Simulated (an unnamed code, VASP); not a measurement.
**MoS2 in VASP and in the unnamed code**

```
CELL_PARAMETERS angstrom
3.14936 0.00000 0.00000
-1.57468 2.72742 0.00000
0.00000 0.00000 12.09316
ATOMIC_POSITIONS crystal
Mo 0.66667 0.33333 0.25000
Mo 0.33333 0.66667 0.75000
S 0.66667 0.33333 0.62052
S 0.33333 0.66667 0.37948
S 0.66667 0.33333 0.87948
S 0.33333 0.66667 0.12052
```

Alike in both runs: functional PBE; dispersion D3(BJ); k mesh 12 × 12 × 2; occupations gaussian, width 0.02 eV; no spin polarisation.

The unnamed code relaxed the structure, and its values are those at the end. VASP's run is a single point on that final structure, the one shown.

```csv
,VASP,unnamed code
version,VASP 6.6.1,unnamed code
potentials or method,"VASP PAW PBE potentials, release 64 (Mo_sv, S)","scalar-relativistic, plane waves, PAW"
plane-wave cutoff (eV),520,420
valence electrons in the cell,52,52
```

VASP gave:

| Property | Result |
| --- | --- |
| gap on the k mesh at the Fermi level (eV) | 0.80 |
| least direct gap on the mesh (eV) | 1.70 |
| pressure (GPa) | -0.2 |
| rms of the force components (eV/Å) | 0.006 |

Problem. Estimate the unnamed code's values.

Solution. gap on the k mesh at the Fermi level (eV): 0.79; least direct gap on the mesh (eV): 1.70; pressure (GPa): 0.0; rms of the force components (eV/Å): 0.000.

Run times:

- unnamed code: 7.6 s of wall time on 4 threads of an Intel Xeon 6975P-C (Granite Rapids), started by `dft run input.yaml --threads 4 --pin off --max-ram 10240MiB --backend cpu --events-out ev --progress --plain --runs-dir out`.

Each run was timed once on a shared host, so it is rough. The unnamed code's time covers its whole relaxation, of 7 steps. The unnamed code was a development build.
